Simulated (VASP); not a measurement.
# Ni (Fm-3m) in VASP: notebook, part 2 of 2

VASP 6.6.1.

**3. Single point, PBE (11.47 Å³/atom)**

This run uses another cell than the first one, of 11.47 Å³/atom.

File INCAR:

```
SYSTEM = Ni
PREC     = Accurate       ! precision mode
ENCUT    = 600            ! plane-wave cutoff, eV
EDIFF    = 1E-6           ! SCF threshold, eV
ISMEAR   = 0              ! smearing method
SIGMA    = 0.1            ! smearing width, eV
LREAL    = .FALSE.        ! projectors in reciprocal space
LASPH    = .TRUE.         ! aspherical terms in the spheres
NELM     = 120            ! most SCF steps
ALGO     = Normal         ! electronic algorithm
ISIF     = 2              ! what is computed and relaxed
LWAVE    = .FALSE.        ! write WAVECAR
LCHARG   = .TRUE.         ! write CHGCAR
GGA      = PE             ! functional
LELF     = .TRUE.         ! ELF
LVHAR    = .TRUE.       
NBANDS   = 11             ! bands
GGA_COMPAT= .FALSE.
```

File KPOINTS:

```
regular mesh
0
G
  20 20 20
  0 0 0
```

File POSCAR:

```
Ni
1.0
    0.0000000000      1.7901313330      1.7901313330
    1.7901313330      0.0000000000      1.7901313330
    1.7901313330      1.7901313330      0.0000000000
Ni
1
Direct
    0.0000000000      0.0000000000      0.0000000000
```

Potentials or basis: VASP PAW PBE potentials, release 64 (Ni).

On the command line:

```sh
cat potpaw_PBE.64/Ni/POTCAR > POTCAR
mpirun -np 1 vasp_std > vasp.out
```

OUTCAR:

```text
SYSTEM = Ni
   PREC = Accurate
   ENCUT = 600
   EDIFF = 1E-6
   ISMEAR = 0
   LREAL = .FALSE.
   LASPH = .TRUE.
   NELM = 120
   ISIF = 2
   GGA = PE

 ion  position               nearest neighbor table
   1  0.000  0.000  0.000-

  LATTYP: Found a face centered cubic cell.
 ALAT       =     3.5802626660

  Lattice vectors:

 A1 = (   0.0000000000,   1.7901313330,   1.7901313330)
 A2 = (   1.7901313330,   0.0000000000,   1.7901313330)
 A3 = (   1.7901313330,   1.7901313330,   0.0000000000)

Analysis of symmetry for initial positions (statically):
=====================================================================
 Subroutine PRICEL returns:
 Original cell was already a primitive cell.

 Routine SETGRP: Setting up the symmetry group for a
 face centered cubic supercell.

 Subroutine GETGRP returns: Found 48 space group operations
 (whereof 48 operations were pure point group operations)
 out of a pool of 48 trial point group operations.

The static configuration has the point symmetry O_h .

Analysis of symmetry for dynamics (positions and initial velocities):
=====================================================================
 Subroutine PRICEL returns:
 Original cell was already a primitive cell.

 Routine SETGRP: Setting up the symmetry group for a
 face centered cubic supercell.

 Subroutine GETGRP returns: Found 48 space group operations
 (whereof 48 operations were pure point group operations)
 out of a pool of 48 trial point group operations.

The dynamic configuration has the point symmetry O_h .

 Subroutine INISYM returns: Found 48 space group operations
 (whereof 48 operations are pure point group operations),
 and found     1 'primitive' translations

----------------------------------------------------------------------------------------

                                     Primitive cell

  volume of cell :      11.4732

[... 107 lines left out ...]
  volume/ion in A,a.u.               =      11.47        77.42
  Fermi-wavevector in a.u.,A,eV,Ry     =   1.563795  2.955145 33.272451  2.445456
  Thomas-Fermi vector in A             =   2.666514
   LORBIT       =      0    0 simple, 1 ext, 2 COOP (PROOUT), +10 PAW based schemes
   GGA     = PE    functional components
   LHFCALC =     F    Hartree Fock is set to
   AEXX    =    0.0000 exact exchange contribution
   IVDW    =     0    specifies the selected vdW correction
   LEPSILON=     F    determine dielectric tensor
   LRPA    =     F    only Hartree local field effects (RPA)
 non-spin polarized calculation
 Gauss-broadening in eV      SIGMA  =   0.10
  energy-cutoff  :      600.00
  volume of cell :       11.47
 maximum number of plane-waves:       392
   NGX = 11   NGY = 11   NGZ = 11

 number of electron      10.0000000 magnetization

 number of electron       9.9999995 magnetization

 Free energy of the ion-electron system (eV)
  ---------------------------------------------------
  ext. energy  EPLUGINS =         0.00000000
  ---------------------------------------------------
  free energy    TOTEN  =        -5.40154568 eV

  energy without entropy =       -5.38118237  energy(sigma->0) =       -5.39136403

 E-fermi :   8.4417     XC(G=0): -12.9429

 val. band max:        8.4364804222   @ k =   0.5000   0.2500   0.0500
 cond. band min:       8.4423894408   @ k =  -0.4500   0.3000   0.0000
 fundamental gap:      0.0059090186
 Fermi energy:         8.4417117467

 k-point     1 :       0.0000    0.0000    0.0000
  band No.  band energies     occupation
      1      -0.0200      2.00000
      2       6.7416      2.00000
      3       6.7416      2.00000
      4       6.7416      2.00000
      5       7.7542      2.00000
      6       7.7542      2.00000
      7      31.8289      0.00000
      8      35.3585      0.00000
      9      35.3585      0.00000
     10      35.3585      0.00000
     11      38.2013      0.00000
[... 309 lines left out ...]
 k-point    24 :      -0.3500    0.0500    0.0000
  band No.  band energies     occupation
      1       3.8528      2.00000
      2       6.7683      2.00000
      3       6.8052      2.00000
      4       6.8216      2.00000
      5       8.1238      1.99999
      6       8.4296      1.13608
      7      17.4964      0.00000
      8      29.7200      0.00000
      9      31.9702      0.00000
     10      33.6385      0.00000
     11      35.6845      0.00000

 [... further k-points ...]
[... 5 lines left out ...]
  --------------------------------------------------------------------------------------
  -------------------------------------------------------------------------------------
  Total       -0.7267104     -0.7267104     -0.7267104      0.0000000      0.0000000      0.0000000
  in kB     -101.4815938   -101.4815938   -101.4815938      0.0000000      0.0000000      0.0000000
  external PRESSURE =    -101.4815938 kB  Pullay stress =       0.0000000 kB

 VOLUME and BASIS-vectors are now :
 -----------------------------------------------------------------------------
  energy-cutoff  :      600.00
  volume of cell :       11.47
      direct lattice vectors                 reciprocal lattice vectors
     0.000000000  1.790131333  1.790131333    -0.279309116  0.279309116  0.279309116
     1.790131333  0.000000000  1.790131333     0.279309116 -0.279309116  0.279309116
     1.790131333  1.790131333  0.000000000     0.279309116  0.279309116 -0.279309116

 POSITION                                       TOTAL-FORCE (eV/Angst)
 -----------------------------------------------------------------------------------
      0.00000      0.00000      0.00000        -0.000000     -0.000000      0.000000
 -----------------------------------------------------------------------------------
    total drift:                                0.000000     -0.000000      0.000000

  FREE ENERGIE OF THE ION-ELECTRON SYSTEM (eV)
  ---------------------------------------------------
  free  energy   TOTEN  =        -5.4015456828 eV

  energy  without entropy=       -5.3811823682  energy(sigma->0) =       -5.39136403
```

OSZICAR:

```text
N       E                     dE             d eps       ncg     rms          rms(c)
DAV:   1     0.321529965428E+02    0.32153E+02   -0.54997E+03  5726   0.138E+03
DAV:   2    -0.533271278606E+01   -0.37486E+02   -0.35576E+02  5845   0.182E+02
DAV:   3    -0.643072908530E+01   -0.10980E+01   -0.10805E+01  6338   0.359E+01
DAV:   4    -0.644046576272E+01   -0.97367E-02   -0.97318E-02  6256   0.308E+00
DAV:   5    -0.644068990949E+01   -0.22415E-03   -0.22414E-03  6410   0.455E-01    0.929E+00
DAV:   6    -0.583023019981E+01    0.61046E+00   -0.16925E+01  6749   0.564E+01    0.641E+00
DAV:   7    -0.541811192716E+01    0.41212E+00   -0.33373E+00  6696   0.230E+01    0.149E+00
DAV:   8    -0.540349824667E+01    0.14614E-01   -0.21654E-02  7987   0.142E+00    0.455E-01
DAV:   9    -0.540153305785E+01    0.19652E-02   -0.31469E-03  8470   0.414E-01    0.787E-02
DAV:  10    -0.540154785768E+01   -0.14800E-04   -0.20580E-05  5884   0.536E-02    0.408E-02
DAV:  11    -0.540154568166E+01    0.21760E-05   -0.64592E-07  4695   0.114E-02    0.241E-03
DAV:  12    -0.540154568282E+01   -0.11642E-08   -0.74971E-08  3110   0.263E-03
   1 F= -.54015457E+01 E0= -.53913640E+01  d E =-.203633E-01
```

Run time: 26 s. Hardware: 1 thread of Intel Xeon (Emerald Rapids), shared host; peak memory 0.15 GiB.

Results:

- Free energy: -5.4015 eV
- Pressure: -10.1 GPa
- Band gap on the k mesh: zero (bands 5 and 6 overlap by 0.89 eV)

Caveat: the cell stands under tension; the run has no spin polarisation. Spin polarisation is off, so any magnetic state and its effect on volume and gap are missing.
